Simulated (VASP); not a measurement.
# Cu (Cmcm) in VASP: further runs, part 2 of 2

VASP 6.6.1. The steps go on from the part before.

## Step 4: Relaxation of cell and atoms, PBEsol, target pressure 30 GPa, at which the enthalpy is minimised

Input file INCAR:

```
PREC = Accurate ; ENCUT = 600
EDIFF = 1E-7 ; ISMEAR = -1
SIGMA = 0.05 ; LREAL = False
LASPH = True ; NELM = 100
ALGO = Normal ; ISIF = 3
LWAVE = False ; LCHARG = False
GGA = PS ; IBRION = 2
NSW = 60 ; EDIFFG = -0.01
PSTRESS = 300.0
```

Input file KPOINTS:

```
Automatic mesh
0
Gamma
  11 11 11
```

Input file POSCAR:

```
Cu
1.0
    1.2184636900     -3.9763780104      0.0000000000
    1.2184636900      3.9763780104      0.0000000000
    0.0000000000      0.0000000000      2.4754955235
Cu
2
Direct
    0.8661333500      0.1338666500      0.7500000000
    0.1338666500      0.8661333500      0.2500000000
```

Potentials or basis: VASP PAW PBE potentials, release 64 (Cu).

Run with:

```
cat potpaw_PBE.64/Cu/POTCAR > POTCAR
mpirun -np 1 vasp_std > vasp.out
```

OUTCAR:

```text
PREC = Accurate
   ENCUT = 600
   EDIFF = 1E-7
   ISMEAR = -1
   LREAL = False
   LASPH = True
   NELM = 100
   ISIF = 3
   GGA = PS
   IBRION = 2
   NSW = 60
   EDIFFG = -0.01
   PSTRESS = 300.0

 ion  position               nearest neighbor table
   1  0.866  0.134  0.750-   2 2.46   2 2.46   2 2.54   2 2.54   2 2.54   2 2.54
   2  0.134  0.866  0.250-   1 2.46   1 2.46   1 2.54   1 2.54   1 2.54   1 2.54

  LATTYP: Found a base centered orthorhombic cell.
 ALAT       =     2.4369273800
 B/A-ratio  =     3.2634357864
 C/A-ratio  =     1.0158265461

  Lattice vectors:

 A1 = (   1.2184636900,  -3.9763780104,   0.0000000000)
 A2 = (   1.2184636900,   3.9763780104,   0.0000000000)
 A3 = (   0.0000000000,   0.0000000000,   2.4754955235)

Analysis of symmetry for initial positions (statically):
=====================================================================
 Subroutine PRICEL returns:
 Original cell was already a primitive cell.

 Routine SETGRP: Setting up the symmetry group for a
 base centered orthorhombic supercell.

 Subroutine GETGRP returns: Found  8 space group operations
 (whereof  4 operations were pure point group operations)
 out of a pool of  8 trial point group operations.

The static configuration has the point symmetry C_2h.
 The point group associated with its full space group is D_2h.

Analysis of symmetry for dynamics (positions and initial velocities):
[... 204 lines left out ...]
 cond. band min:      12.5452162692   @ k =   0.3636   0.3636   0.2727
 fundamental gap:      0.0214916558
 Fermi energy:        12.5249503552

 k-point     1 :       0.0000    0.0000    0.0000
  band No.  band energies     occupation
      1       0.1678      2.00000
      2       4.9305      2.00000
      3       6.1108      2.00000
      4       6.9230      2.00000
      5       8.0617      2.00000
      6       8.5659      2.00000
      7       9.2521      2.00000
      8       9.7727      2.00000
      9      10.1340      2.00000
     10      10.3758      2.00000
     11      10.8128      2.00000
     12      11.6528      2.00000
     13      19.6639      0.00000
     14      30.5076      0.00000
[... 486 lines left out ...]
  energy  without entropy=       -8.0779032241  energy(sigma->0) =       -8.07952632

  enthalpy is  TOTEN    =        -4.1724901172 eV   P V=        3.9086592982

[... ionic steps 4 to 8 ...]

--------------------------------------- Ionic step        9  -------------------------------------------

 number of electron      21.9999996 magnetization

------------------------ aborting loop because EDIFF is reached ----------------------------------------
[... 71 lines left out ...]
--------------------------------------- Ionic step       11  -------------------------------------------

 number of electron      21.9999996 magnetization

 Free energy of the ion-electron system (eV)
  ---------------------------------------------------
  ext. energy  EPLUGINS =         0.00000000
  ---------------------------------------------------
  free energy    TOTEN  =        -8.05059017 eV

  energy without entropy =       -8.04739121  energy(sigma->0) =       -8.04899069

 E-fermi :   9.1683     XC(G=0): -13.6670

 val. band max:        9.1578315068   @ k =   0.4545   0.1818   0.0000
 cond. band min:       9.2340335760   @ k =  -0.0909   0.0909   0.0909
 fundamental gap:      0.0762020692
 Fermi energy:         9.1682807275

 k-point     1 :       0.0000    0.0000    0.0000
  band No.  band energies     occupation
      1      -1.2792      2.00000
      2       3.2757      2.00000
      3       4.1985      2.00000
      4       4.7440      2.00000
      5       5.6287      2.00000
      6       6.0119      2.00000
      7       6.5762      2.00000
      8       6.9005      2.00000
      9       7.1829      2.00000
     10       7.3304      2.00000
     11       7.6460      2.00000
     12       8.7259      1.99971
     13      14.8478      0.00000
     14      25.0274      0.00000
[... 448 lines left out ...]
  energy  without entropy=       -8.0473912120  energy(sigma->0) =       -8.04899069

  enthalpy is  TOTEN    =        -4.1767525366 eV   P V=        3.8738376383

 reached required accuracy - stopping structural energy minimisation
```

OSZICAR:

```text
N       E                     dE             d eps       ncg     rms          rms(c)
DAV:   1     0.126306589708E+03    0.12631E+03   -0.11753E+04  6695   0.289E+03
DAV:   2    -0.570969284983E+01   -0.13202E+03   -0.12756E+03  6480   0.334E+02
DAV:   3    -0.103483872767E+02   -0.46387E+01   -0.45004E+01  7842   0.974E+01
[... 96 lines left out ...]
DAV:   1    -0.805066776647E+01    0.62794E-03   -0.22979E-03  8256   0.629E-01    0.630E-02
DAV:   2    -0.805061539411E+01    0.52372E-04   -0.14417E-04  7910   0.357E-01    0.334E-02
DAV:   3    -0.805059749673E+01    0.17897E-04   -0.34186E-05  8331   0.167E-01    0.198E-02
DAV:   4    -0.805059017589E+01    0.73208E-05   -0.92392E-06 10999   0.875E-02    0.164E-03
DAV:   5    -0.805059017494E+01    0.95497E-09   -0.44956E-07  6919   0.995E-03
  11 F= -.41767525E+01 E0= -.41751531E+01  d E =-.145956E-04
```

It took 9.1 min on 1 thread of Intel Xeon Platinum 8488C (Sapphire Rapids), shared host; peak memory 0.24 GiB.

What came out:

| Item | Value |
| --- | --- |
| Free energy | -8.0506 eV |
| Relaxed volume | 10.34 Å³/atom |
| Relaxed cell | a = 3.959 Å, b = 3.959 Å, c = 2.366 Å, α = 90.00°, β = 90.00°, γ = 146.10° |
| Space group after relaxing (to 0.1 Å) | Cmcm (No. 63) |
| Energy change on relaxing (the run minimises the enthalpy) | +128.0 meV/atom |
| Ionic steps | 11 |
| Pressure after relaxing | 30.0 GPa |
| Largest force after relaxing | 0.003 eV/Å |
| Band gap on the k mesh | zero (bands 11 and 12 overlap by 5.86 eV) |

Forces on the atoms (eV/Å):
```
Cu   0.000 -0.003  0.000
Cu   0.000  0.003  0.000
```

Step by step:
```
step  energy change (eV)  largest force (eV/Å)  pressure (GPa)  volume (Å³)
   1              0.0000                0.0008           -0.78        23.99
   2              1.9158                0.8152          123.55        16.84
   3              0.2254                0.2199           27.54        20.87
   4              0.2498                0.2330           29.62        20.74
   5              0.2613                0.2391           30.47        20.68
   6              0.2642                0.0247           30.58        20.65
   7              0.2637                0.0019           30.57        20.65
   8              0.2458                0.0018           29.22        20.74
   9              0.2554                0.0001           29.95        20.69
  10              0.2553                0.0001           29.95        20.69
  11              0.2560                0.0034           30.03        20.69
```

Final structure:
```yaml
crystal:
  lattice:
    - [1.15442, -3.78733, 0.00000]
    - [1.15442, 3.78733, 0.00000]
    - [0.00000, 0.00000, 2.36593]
  atoms:
    - { symbol: Cu, position: [0.86736, 0.13264, 0.75000] }
    - { symbol: Cu, position: [0.13264, 0.86736, 0.25000] }
```

Levels at points of the mesh, in eV from the Fermi level:
```csv
k point,band 7,band 8,band 9,band 10,band 11,band 12,band 13,band 14,band 15
"(0.00, 0.00, 0.00)",-2.59,-2.27,-1.99,-1.84,-1.52,-0.44,5.68,15.86,20.53
```

Caveat: the cell is relaxed towards a set pressure, so the run minimises the enthalpy, not the energy; the PAW data sets were made with another functional, which shifts forces and pressure a little.

## Step 5: Single point, PBE

Input file INCAR:

```
SYSTEM = Cu
  PREC = Accurate
  ENCUT = 820
  EDIFF = 1E-6
  ISMEAR = 1
  SIGMA = 0.1
  LREAL = .False.
  LASPH = .True.
  NELM = 120
  ALGO = Normal
  ISIF = 2
  LWAVE = .False.
  LCHARG = .False.
  GGA = PE
  NBANDS = 26
  GGA_COMPAT = .False.
```

Input file KPOINTS:

```
regular mesh
0
Gamma
  18 18 17
  0 0 0
```

POSCAR is that of step 4.

Potentials or basis: VASP PAW PBE potentials, release 64 (Cu_sv_GW).

Run with:

```
cat potpaw_PBE.64/Cu_sv_GW/POTCAR > POTCAR
mpirun -np 1 vasp_std > vasp.out
```

It took 23 min on 1 thread of Intel Xeon Platinum 8488C (Sapphire Rapids), shared host; peak memory 0.98 GiB.

It converged, with:

- Free energy: -7.2890 eV
- Pressure: 4.7 GPa
- Largest force: 0.035 eV/Å
- Band gap on the k mesh: zero (bands 19 and 20 overlap by 5.44 eV)

Forces on the atoms (eV/Å):
```
Cu   0.000 -0.035  0.000
Cu   0.000  0.035  0.000
```

Stress tensor (GPa, compression positive):
```
4.74 0.00 0.00
0.00 4.41 0.00
0.00 0.00 5.03
```

Levels at points of the mesh, in eV from the Fermi level:
```
           k point  band 17  band 18  band 19  band 20  band 21  band 22
(0.00, 0.00, 0.00)    -1.75    -1.61    -1.35    -0.06     4.84    14.76
(0.50, 0.00, 0.00)    -2.04    -1.57    -0.41     1.33     2.54     6.91
(0.50, 0.50, 0.00)    -2.21    -1.84    -1.52    -1.44    13.64    15.32
```

Caveat: the cell stands under pressure.

## Step 6: Overview

```csv
task,level,potentials or basis,cell,k mesh,cutoff (eV),smearing,gap on the mesh (eV),pressure (GPa)
relaxation of cell and atoms,PBEsol,"VASP PAW PBE potentials, release 64 (Cu)",relaxed to 20 GPa,11 × 11 × 11,600,fermi-dirac 0.05 eV,none,20.0
relaxation of cell and atoms,PBEsol,"VASP PAW PBE potentials, release 64 (Cu)",relaxed to 30 GPa,11 × 11 × 11,600,fermi-dirac 0.05 eV,none,30.0
single point,PBE,"VASP PAW PBE potentials, release 64 (Cu_sv_GW)",as given,18 × 18 × 17,820,methfessel-paxton 0.1 eV,none,4.7
```

Alike in all rows: no spin polarisation.

Caveats: the cell is relaxed towards a set pressure, so the run minimises the enthalpy, not the energy (at least some runs); the PAW data sets were made with another functional, which shifts forces and pressure a little (at least some runs); the cell stands under pressure (at least some runs).

Total energies depend on the potentials used, so only differences within one code and one set of settings carry meaning.

The gap in the log of VASP goes by the Fermi energy; the results here count the filled bands.